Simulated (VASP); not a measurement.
A run of VASP 6.6.1 is set up as follows.

INCAR

```
  ALGO = Normal
  EDIFF = 1E-7
  ENCUT = 520
  ISIF = 2
  ISMEAR = -1
  LASPH = True
  LCHARG = False
  LREAL = False
  LWAVE = False
  NBANDS = 18
  NELM = 100
  PREC = Accurate
  SIGMA = 0.1
```

File KPOINTS:

```
k-points
0
Gamma
  15 15 8
```

The input POSCAR:

```
Y
1.0
    3.5392700426      0.0000000000      0.0000000000
   -1.7696350213      3.0650977678      0.0000000000
    0.0000000000      0.0000000000      5.5248319794
Y
2
Direct
    0.3333333333      0.6666666667      0.2500000000
    0.6666666667      0.3333333333      0.7500000000
```

Potentials or basis: VASP PAW LDA potentials, release 64 (Y_sv).

The run is started by

```bash
$ cat potpaw_LDA.64/Y_sv/POTCAR > POTCAR
$ mpirun -np 1 vasp_std > vasp.out
```

Problem. Predict the pressure.

Solution. -0.1 GPa.

Problem. Predict the band gap on the k mesh.

Solution. Zero (bands 11 and 12 overlap by 1.72 eV).

Stress tensor (GPa, compression positive):
```
-0.14  0.00  0.00
 0.00 -0.14  0.00
 0.00  0.00 -0.03
```

Time and hardware: the LDA single point behind this (2 atoms in its input) needed 1.9 min (wall time) on one MPI rank of Intel Xeon 8481C. The host was shared with other jobs, which can slow a run.
